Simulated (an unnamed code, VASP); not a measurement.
# One calculation of ZnO, two programs

```
Zn O
1.0
     3.26595    0.00249    0.00178
    -1.63084    2.83921   -0.00137
     0.00572   -0.00197   10.61852
Zn O
4 4
Direct
  0.66540 0.33423 0.84419
  0.33394 0.66487 0.34418
  0.00000 0.00022 0.59432
  0.00116 0.00073 0.09435
  0.66678 0.33500 0.65587
  0.33359 0.66569 0.15588
  0.00067 0.99959 0.40559
  0.99845 0.99966 0.90563
```

Change from the starting cell: cell x1, atoms moved at random (sigma 0.05 Å) and cell strained at random (1.5 %), then relaxed without symmetry.

Alike in both runs: functional PBE; k mesh 6 × 6 × 2; occupations gaussian, width 0.1 eV; no spin polarisation.

The unnamed code relaxed the structure, and its values are those at the end. VASP's run is a single point on that final structure, the one shown.

|  | VASP | unnamed code |
| --- | --- | --- |
| version | VASP 6.6.1 | unnamed code |
| potentials or method | VASP PAW PBE potentials, release 64 (Zn, O), cutoff 520 eV | scalar-relativistic, plane waves, PAW |
| valence electrons in the cell | 72 | 72 |

```tsv
	VASP	unnamed code	unnamed code less VASP
gap on the k mesh at the Fermi level (eV)	0.67	0.68	+0.016
least direct gap on the mesh (eV)	0.67	0.68	+0.016
pressure (GPa)	0.9	0.1	-0.86
rms of the force components (eV/Å)	0.004	0.004	0.0000
```

The functional is the same, so the differences come from potentials, cutoffs and numerics.

Run times:

|  | unnamed code | VASP |
| --- | --- | --- |
| wall time | 73 s | not given |
| run on | 1 thread | 1 core |
| processor | Arm Neoverse V1 | Intel Xeon 6975P-C |
| launch command | `dft run input.yaml --threads 1 --pin off --max-ram 2560MiB --backend cpu --events-out ev --progress --plain --runs-dir out` | `mpirun -np 1 vasp_std > vasp.out` |

Each run was timed once on a shared host, so it is rough. The unnamed code's time covers its whole relaxation, of 4 steps. The unnamed code was a development build. These times show the scale of the cost.
